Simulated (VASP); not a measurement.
# InGaSe (C2/m) in VASP: single point with PBE

Aim: the single point of InGaSe with PBE.

All numbers are computed with VASP 6.6.1; they aren't measurements. Logs are shortened: lines on timing, memory, paths and dates and some standing lists are left out, and cuts for length are marked.

## Step 1: The cell of the first run

It takes space group C2/m (No. 12, monoclinic). Conventional cell: a = 5.888 Å, b = 6.135 Å, c = 8.456 Å, α = 90.00°, β = 108.66°, γ = 90.00°. Within 3.7 Å of In (site symmetry m) lie 5 Se at 2.83 to 3.07 Å and 2 Ga at 3.07 Å. Within 3.8 Å of Ga (site symmetry 2) lie 4 Ga at 2.90 to 3.24 Å and 2 Se at 2.96 Å and 2 In at 3.07 Å. Se (site symmetry m) has 5 In at 2.83 to 3.07 Å and 2 Ga at 2.96 Å within 3.7 Å.

The cell was generated, and may not be a known phase.

## Step 2: Single point, PBE

File INCAR:

```
SYSTEM = InGaSe
  PREC = Accurate
  ENCUT = 500
  EDIFF = 1E-6
  ISMEAR = 0
  SIGMA = 0.1
  LREAL = .FALSE.
  LASPH = .TRUE.
  NELM = 120
  ALGO = Normal
  ISIF = 2
  LWAVE = .FALSE.
  LCHARG = .FALSE.
  GGA = PE
  NBANDS = 41
  GGA_COMPAT = .FALSE.
```

File KPOINTS:

```
regular mesh
0
G
  4 4 2
  0 0 0
```

File POSCAR:

```
InGaSe
1.0
    2.9440940671     -3.0672595637      0.0000000000
    2.9440940671      3.0672595637      0.0000000000
   -2.7061993355      0.0000000000      8.0115104986
In Ga Se
2 2 2
Direct
    0.1785891881      0.1785891881      0.8253387693
    0.8214108119      0.8214108119      0.1746612307
    0.7363233132      0.2636766868      0.5000000000
    0.2636766868      0.7363233132      0.5000000000
    0.6777388322      0.6777388322      0.8212052474
    0.3222611678      0.3222611678      0.1787947526
```

Potentials or basis: VASP PAW PBE potentials, release 64 (In_d, Ga_d, Se).

Started as:

```console
$ cat potpaw_PBE.64/In_d/POTCAR potpaw_PBE.64/Ga_d/POTCAR potpaw_PBE.64/Se/POTCAR > POTCAR
$ mpirun -np 1 vasp_std > vasp.out
```

OUTCAR:

```text
SYSTEM = InGaSe
   PREC = Accurate
   ENCUT = 500
   EDIFF = 1E-6
   ISMEAR = 0
   LREAL = .FALSE.
   LASPH = .TRUE.
   NELM = 120
   ISIF = 2
   GGA = PE

 ion  position               nearest neighbor table
   1  0.179  0.179  0.825-   6 2.83   5 2.94   5 2.95   5 3.07   5 3.07   4 3.07   3 3.07   2 3.99

   2  0.821  0.821  0.175-   5 2.83   6 2.94   6 2.95   6 3.07   6 3.07   3 3.07   4 3.07   1 3.99

   3  0.736  0.264  0.500-   4 2.90   2 3.07   1 3.07
   4  0.264  0.736  0.500-   3 2.90   2 3.07   1 3.07
   5  0.678  0.678  0.821-   2 2.83   1 2.94   1 2.95   1 3.07   1 3.07
   6  0.322  0.322  0.179-   1 2.83   2 2.94   2 2.95   2 3.07   2 3.07

  LATTYP: Found a base centered monoclinic cell.
 ALAT       =     5.8881881342
 B/A-ratio  =     1.0418347695
 C/A-ratio  =     1.4361343738
 COS(beta)  =    -0.3200243530

  Lattice vectors:

 A1 = (   2.9440940671,  -3.0672595637,   0.0000000000)
 A2 = (   2.9440940671,   3.0672595637,   0.0000000000)
 A3 = (  -2.7061993355,   0.0000000000,   8.0115104986)

Analysis of symmetry for initial positions (statically):
=====================================================================
 Subroutine PRICEL returns:
 Original cell was already a primitive cell.

 Routine SETGRP: Setting up the symmetry group for a
 base centered monoclinic supercell.

 Subroutine GETGRP returns: Found  4 space group operations
 (whereof  4 operations were pure point group operations)
 out of a pool of  4 trial point group operations.

The static configuration has the point symmetry C_2h.

Analysis of symmetry for dynamics (positions and initial velocities):
=====================================================================
 Subroutine PRICEL returns:
 Original cell was already a primitive cell.

 Routine SETGRP: Setting up the symmetry group for a
 base centered monoclinic supercell.

 Subroutine GETGRP returns: Found  4 space group operations
 (whereof  4 operations were pure point group operations)
 out of a pool of  4 trial point group operations.

The dynamic configuration has the point symmetry C_2h.

 Subroutine INISYM returns: Found  4 space group operations
 (whereof  4 operations are pure point group operations),
 and found     1 'primitive' translations

----------------------------------------------------------------------------------------

                                     Primitive cell

  volume of cell :     144.6927

  direct lattice vectors                    reciprocal lattice vectors
     2.944094067 -3.067259564  0.000000000     0.169831530 -0.163011962  0.057367206
     2.944094067  3.067259564  0.000000000     0.169831530  0.163011962  0.057367206
    -2.706199336  0.000000000  8.011510499     0.000000000  0.000000000  0.124820407

  length of vectors
     4.251561020  4.251561020  8.456229379     0.242294541  0.242294541  0.124820407

  position of ions in fractional coordinates (direct lattice)
     0.178589188  0.178589188  0.825338769
     0.821410812  0.821410812  0.174661231
     0.736323313  0.263676687  0.500000000
     0.263676687  0.736323313  0.500000000
     0.677738832  0.677738832  0.821205247
     0.322261168  0.322261168  0.178794753

  ion indices of the primitive-cell ions
   primitive index   ion index
                 1           1
                 2           2
                 3           3
                 4           4
                 5           5
                 6           6

----------------------------------------------------------------------------------------

 KPOINTS: regular mesh

Automatic generation of k-mesh.
 Grid dimensions read from file:
 generate k-points for:    4    4    2

 Generating k-lattice:

  Cartesian coordinates                     Fractional coordinates (reciprocal lattice)
     0.042457883 -0.040752991  0.014341802     0.250000000 -0.000000000  0.000000000
     0.042457883  0.040752991  0.014341802    -0.000000000  0.250000000  0.000000000
     0.000000000  0.000000000  0.062410203     0.000000000  0.000000000  0.500000000

  Length of vectors
     0.060573635  0.060573635  0.062410203

  Shift w.r.t. Gamma in fractional coordinates (k-lattice)
     0.000000000  0.000000000  0.000000000

 Subroutine IBZKPT returns following result:
 ===========================================

 Found     14 irreducible k-points:

 Following reciprocal coordinates:
            Coordinates               Weight
  0.000000  0.000000  0.000000      1.000000
  0.250000  0.000000  0.000000      4.000000
  0.500000  0.000000  0.000000      2.000000
  0.250000  0.250000  0.000000      2.000000
  0.500000  0.250000  0.000000      4.000000
 -0.250000  0.250000  0.000000      2.000000
  0.500000  0.500000  0.000000      1.000000
  0.000000  0.000000  0.500000      1.000000
  0.250000  0.000000  0.500000      4.000000
  0.500000  0.000000  0.500000      2.000000
  0.250000  0.250000  0.500000      2.000000
  0.500000  0.250000  0.500000      4.000000
 -0.250000  0.250000  0.500000      2.000000
  0.500000  0.500000  0.500000      1.000000
   k-points           NKPTS =     14   k-points in BZ     NKDIM =     14   number of bands    NBANDS=     41
   number of dos      NEDOS =    301   number of ions     NIONS =      6
   total plane-waves  NPLWV =  65536
   dimension x,y,z NGX =    32 NGY =   32 NGZ =   64
   dimension x,y,z NGXF=    64 NGYF=   64 NGZF=  128
   ions per type =               2   2   2
   NGX,Y,Z   is equivalent  to a cutoff of  12.51, 12.51, 12.58 a.u.
   NGXF,Y,Z  is equivalent  to a cutoff of  25.03, 25.03, 25.16 a.u.
 SYSTEM =  InGaSe
   PREC   = accura    normal or accurate (medium, high low for compatibility)
   ISTART =      0    job   : 0-new  1-cont  2-samecut
   ICHARG =      2    charge: 1-file 2-atom 10-const
   ISPIN  =      1    spin polarized calculation?
   LNONCOLLINEAR =      F non collinear calculations
   LSORBIT =      F    spin-orbit coupling
   LASPH  =      T    aspherical Exc in radial PAW
   ENCUT  =  500.0 eV  36.75 Ry    6.06 a.u.   7.75  7.75 15.42*2*pi/ulx,y,z
   NELM   =    120;   NELMIN=  2; NELMDL= -5     # of ELM steps
   EDIFF  = 0.1E-05   stopping-criterion for ELM
   LREAL  =      F    real-space projection
   EDIFFG = 0.1E-04   stopping-criterion for IOM
   NSW    =      0    number of steps for IOM
   IBRION =     -1    ionic relax: 0-MD 1-quasi-New 2-CG
   NFREE  =      0    steps in history (QN), initial steepest desc. (CG)
   ISIF   =      2    stress and relaxation
   ISYM   =      2    0-nonsym 1-usesym 2-fastsym
   POTIM  = 0.5000    time-step for ionic-motion
   TEBEG  =    0.0;   TEEND  =   0.0 temperature during run
   PSTRESS=    0.0 pullay stress
   NELECT =      64.0000    total number of electrons
   NUPDOWN=      -1.0000    fix difference up-down
   EMIN   =  10.00;   EMAX   =-10.00  energy-range for DOS
   EFERMI =   0.00;   METHOD = LEGACY
   ISMEAR =     0;   SIGMA  =   0.10  broadening in eV -4-tet -1-fermi 0-gaus
   EFERMI_NEDOS =   21; number of points for ismear=-14 and -15
   IALGO  =     38    algorithm
   IMIX   =      4    mixing-type and parameters
     AMIX     =   0.40;   BMIX     =  1.00
     AMIX_MAG =   1.60;   BMIX_MAG =  1.00
  volume/ion in A,a.u.               =      24.12       162.74
  Fermi-wavevector in a.u.,A,eV,Ry     =   1.247343  2.357137 21.168828  1.555865
  Thomas-Fermi vector in A             =   2.381480
   LORBIT       =      0    0 simple, 1 ext, 2 COOP (PROOUT), +10 PAW based schemes
   GGA     = PE    functional components
   LHFCALC =     F    Hartree Fock is set to
   AEXX    =    0.0000 exact exchange contribution
   IVDW    =     0    specifies the selected vdW correction
   LEPSILON=     F    determine dielectric tensor
   LRPA    =     F    only Hartree local field effects (RPA)
 non-spin polarized calculation
 Gauss-broadening in eV      SIGMA  =   0.10
  energy-cutoff  :      500.00
  volume of cell :      144.69
 maximum number of plane-waves:      3692
 NGX is ok and might be reduce to    32
   NGX = 15   NGY = 15   NGZ = 31

 number of electron      64.0000007 magnetization

 Free energy of the ion-electron system (eV)
  ---------------------------------------------------
  ext. energy  EPLUGINS =         0.00000000
  ---------------------------------------------------
  free energy    TOTEN  =       -19.31227280 eV

  energy without entropy =      -19.30716650  energy(sigma->0) =      -19.30971965

 E-fermi :   5.3265     XC(G=0):  -9.9617

 val. band max:        5.2302414035   @ k =   0.5000   0.2500   0.5000
 cond. band min:       5.3885566386   @ k =   0.0000   0.0000   0.5000
 fundamental gap:      0.1583152351
 Fermi energy:         5.3265005680

 k-point     1 :       0.0000    0.0000    0.0000
  band No.  band energies     occupation
      1      -9.6838      2.00000
      2      -9.6778      2.00000
      3      -9.6455      2.00000
      4      -9.6039      2.00000
      5      -9.5721      2.00000
      6      -9.5376      2.00000
[... 33 lines left out ...]
     40      11.0518      0.00000
     41      11.6750      0.00000

 k-point     2 :       0.2500    0.0000    0.0000
  band No.  band energies     occupation
      1      -9.6468      2.00000
      2      -9.6423      2.00000
      3      -9.6284      2.00000
      4      -9.5744      2.00000
      5      -9.5616      2.00000
      6      -9.5481      2.00000
[... 33 lines left out ...]
     40      10.1260      0.00000
     41      10.8181      0.00000

 k-point     3 :       0.5000    0.0000    0.0000
  band No.  band energies     occupation
      1      -9.6096      2.00000
      2      -9.6085      2.00000
      3      -9.5674      2.00000
      4      -9.5598      2.00000
      5      -9.5592      2.00000
      6      -9.5337      2.00000
[... 33 lines left out ...]
     40       9.1447      0.00000
     41      10.1359      0.00000

 k-point     4 :       0.2500    0.2500    0.0000
  band No.  band energies     occupation
      1      -9.6538      2.00000
      2      -9.6445      2.00000
      3      -9.5815      2.00000
      4      -9.5656      2.00000
      5      -9.5460      2.00000
      6      -9.5374      2.00000
[... 385 lines left out ...]
     40      10.5683      0.00000
     41      11.0616      0.00000

 k-point    13 :      -0.2500    0.2500    0.5000
  band No.  band energies     occupation
      1      -9.6531      2.00000
      2      -9.6153      2.00000
      3      -9.6121      2.00000
      4      -9.5815      2.00000
      5      -9.5627      2.00000
      6      -9.5575      2.00000
[... 33 lines left out ...]
     40      10.3860      0.00000
     41      10.4375      0.00000

 k-point    14 :       0.5000    0.5000    0.5000
  band No.  band energies     occupation
      1      -9.6774      2.00000
      2      -9.6513      2.00000
      3      -9.6412      2.00000
      4      -9.5985      2.00000
      5      -9.5618      2.00000
      6      -9.5289      2.00000
[... 33 lines left out ...]
     40      11.5216      0.00000
     41      11.8797      0.00000

------------------------ aborting loop because EDIFF is reached ----------------------------------------

  FORCE on cell =-STRESS in cart. coord.  units (eV):
  Direction    XX          YY          ZZ          XY          YZ          ZX
  --------------------------------------------------------------------------------------
  -------------------------------------------------------------------------------------
  Total       -0.7452982      1.0871336      1.2864603      0.0000000      0.0000000     -0.1338395
  in kB       -8.2526620     12.0377931     14.2449317      0.0000000      0.0000000     -1.4820003
  external PRESSURE =       6.0100210 kB  Pullay stress =       0.0000000 kB

 VOLUME and BASIS-vectors are now :
 -----------------------------------------------------------------------------
  energy-cutoff  :      500.00
  volume of cell :      144.69
      direct lattice vectors                 reciprocal lattice vectors
     2.944094067 -3.067259564  0.000000000     0.169831530 -0.163011962  0.057367206
     2.944094067  3.067259564  0.000000000     0.169831530  0.163011962  0.057367206
    -2.706199336  0.000000000  8.011510499     0.000000000  0.000000000  0.124820407

 POSITION                                       TOTAL-FORCE (eV/Angst)
 -----------------------------------------------------------------------------------
     -1.18196      0.00000      6.61221         0.037620      0.000000     -0.036023
      4.36395      0.00000      1.39930        -0.037620      0.000000      0.036023
      1.59099     -1.44973      4.00576        -0.000000     -0.021334     -0.000000
      1.59099      1.44973      4.00576        -0.000000      0.021334      0.000000
      1.76831      0.00000      6.57909        -0.137568      0.000000      0.178536
      1.41368      0.00000      1.43242         0.137568      0.000000     -0.178536
 -----------------------------------------------------------------------------------
    total drift:                               -0.000000     -0.000000      0.000000

  FREE ENERGIE OF THE ION-ELECTRON SYSTEM (eV)
  ---------------------------------------------------
  free  energy   TOTEN  =       -19.3122727978 eV

  energy  without entropy=      -19.3071665030  energy(sigma->0) =      -19.30971965
```

Wall time 2.4 min (1 thread of Intel Xeon 8481C, shared host); peak memory 0.28 GiB.

What came out:

```
Free energy            : -19.3123 eV
Pressure               : 0.6 GPa
Largest force          : 0.225 eV/Å
Band gap on the k mesh : zero (bands 32 and 33 overlap by 2.14 eV)
```

Forces on the atoms (eV/Å):
```
In   0.038  0.000 -0.036
In  -0.038  0.000  0.036
Ga   0.000 -0.021  0.000
Ga   0.000  0.021  0.000
Se  -0.138  0.000  0.179
Se   0.138  0.000 -0.179
```

Stress tensor (GPa, compression positive):
```
-0.83  0.00 -0.15
 0.00  1.20  0.00
-0.15  0.00  1.42
```

Caveat: the k points lie up to 0.39 Å⁻¹ apart, too coarse for converged energies and pressures of a metal; spin-orbit coupling is left out, which moves the levels of the heavy elements.

The gap in the log of VASP goes by the Fermi energy; the results here count the filled bands.